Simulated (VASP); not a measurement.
The system is MoH6.

```
CELL_PARAMETERS angstrom
4.89820 0.00000 0.00000
0.00000 4.89820 0.00000
0.00000 0.00000 3.21865
ATOMIC_POSITIONS crystal
H 0.37492 0.56584 0.80626
H 0.62508 0.43416 0.80626
H 0.43416 0.37492 0.80626
H 0.56584 0.62508 0.80626
H 0.00000 0.50000 0.72030
H 0.50000 0.00000 0.72030
Mo 0.00000 0.00000 0.21753
```

The cell was generated, and may not be a known phase.

* Program: VASP 6.6.1
* Task: relaxation of cell and atoms
* Functional: PBE
* Potentials or basis: VASP PAW PBE potentials, release 64 (H, Mo_sv)
* Cutoff: 500 eV
* k mesh: 3 × 3 × 4
* Occupations: gaussian, width 0.15 eV
* Spin: no spin polarisation

At the start: pressure -14.4 GPa; volume 11.03 Å³/atom.

Problem. Where does the relaxation end?

Solution. Over 34 steps the energy falls by 1526.9 meV/atom and the volume is 6.27 Å³/atom (-43.2 %); space group P4 (No. 75, to 0.1 Å) before, P4mm (No. 99, to 0.1 Å).

Step by step:
```tsv
step	energy change (eV)	largest force (eV/Å)	pressure (GPa)	volume (Å³)
1	0.0000	2.7462	-14.36	77.22
2	-2.0112	0.7877	-19.09	66.68
3	-4.2713	0.8676	-19.15	51.19
4	-1.0450	1.4486	126.80	27.53
5	-4.8344	0.9551	-12.91	45.61
6	-5.2553	1.2412	20.89	35.85
7	-6.6217	0.9135	42.15	34.43
8	-6.6196	0.9660	43.46	34.36
9	-8.2222	0.9968	2.91	44.21
10	-8.2778	1.4571	-3.82	48.02
11	-8.2798	1.1728	-1.75	46.67
12	-8.6767	1.2341	0.00	48.48
13	-8.7666	2.1815	1.98	49.66
14	-8.9536	2.0028	-0.13	50.60
15	-9.3652	1.4098	-5.95	53.48
16	-9.4923	0.2564	-13.68	59.53
17	-9.5523	0.6006	-11.29	57.14
18	-9.8155	0.3374	-10.29	55.08
19	-10.1911	0.5751	-5.48	50.05
20	-10.2021	0.7325	-3.87	49.02
21	-10.3436	0.6109	-1.39	47.31
22	-10.4571	2.0236	5.42	43.98
23	-10.5128	1.5702	4.60	43.59
24	-10.6037	0.2962	2.65	42.42
25	-10.6096	0.2286	2.17	42.03
26	-10.6157	0.2255	1.86	42.16
27	-10.6318	0.2174	0.94	42.53
28	-10.6545	0.2060	-0.71	43.29
29	-10.6661	0.2001	-3.43	44.83
30	-10.6751	0.2577	-2.10	44.71
31	-10.6765	0.4867	-1.30	44.63
32	-10.6845	0.1387	-1.09	44.36
33	-10.6865	0.1361	-0.90	44.14
34	-10.6884	0.0739	0.01	43.88
```

Final structure:
```
H Mo
1.0
     3.75282    0.00000    0.00000
     0.00000    3.75282    0.00000
     0.00000    0.00000    3.11596
H Mo
6 1
Direct
  0.21817 0.77063 0.67115
  0.78183 0.22937 0.67115
  0.22937 0.21817 0.67115
  0.77063 0.78183 0.67115
  0.00000 0.50000 0.07562
  0.50000 0.00000 0.07562
  0.00000 0.00000 0.04731
```

Caveat: the k points lie up to 0.56 Å⁻¹ apart in the final cell; the volume moved by over 15 % at a fixed basis, so the end points are rough; the relaxation stopped at a loose force limit of 0.08 eV/Å, so its end isn't a converged minimum.

Time and hardware: the PBE cell relaxation behind this (7 atoms in its input) needed 4.8 min (wall time) on one MPI rank of Intel Xeon 8481C. The command was `mpirun -np 1 vasp_std > vasp.out`. The host was shared with other jobs.
